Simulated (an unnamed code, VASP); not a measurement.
**TaSi: VASP beside the unnamed code**

```xyz
8
Lattice="3.2858 0.8897 0.0103 -0.8899 3.2857 0.0103 -0.0230 -0.0406 10.9195" Properties=species:S:1:pos:R:3 pbc="T T T"
Ta    0.1442    2.6693    4.7039
Ta    0.1327    2.6490   10.1636
Ta    2.2402    1.4859    0.7765
Ta    2.2287    1.4656    6.2362
Si    0.1497    2.6792    2.0319
Si    0.1383    2.6589    7.4916
Si    2.2346    1.4759    3.4485
Si    2.2232    1.4556    8.9083
```

Change from the starting cell: cell x2, atoms moved at random (sigma 0.05 Å) and cell strained at random (1.5 %), then relaxed without symmetry.

Alike in both runs: functional PBE; k mesh 6 × 6 × 2; occupations gaussian, width 0.2 eV; no spin polarisation.

The unnamed code relaxed the structure, and its values are those at the end. VASP's run is a single point on that final structure, the one shown.

```csv
,VASP,unnamed code
version,VASP 6.6.1,unnamed code
potentials or method,"VASP PAW PBE potentials, release 64 (Ta_pv, Si), cutoff 520 eV","scalar-relativistic, plane waves, PAW"
valence electrons in the cell,60,68
```

VASP gave:

| Item | Value |
| --- | --- |
| gap on the k mesh at the Fermi level (eV) | none |
| pressure (GPa) | 0.1 |

Estimate the unnamed code's values.

gap on the k mesh at the Fermi level (eV): none; pressure (GPa): 0.0.

A gap of «none» marks a metal or a gap that the smearing closes. VASP's potentials hold 60 valence electrons a cell and the unnamed code's 68, so a difference there can come from the potentials and not from the codes.

Neither program's run includes spin-orbit coupling.

How long it took:

|  | VASP | unnamed code |
| --- | --- | --- |
| wall time | not given | 8.0 min |
| run on | 1 core | 1 thread |
| processor | Intel Xeon Platinum 8375C (Ice Lake) | Intel Xeon at 2.7 GHz |
| launch command | `mpirun -np 1 vasp_std > vasp.out` | `dft run input.yaml --threads 1 --pin off --max-ram 2560MiB --backend cpu --events-out ev --progress --plain --runs-dir out` |

Each time is that of a single run on a host shared with other jobs, which can slow it. The unnamed code's time covers its whole relaxation, of 23 steps. The unnamed code was a development build. These times show the scale of the cost.
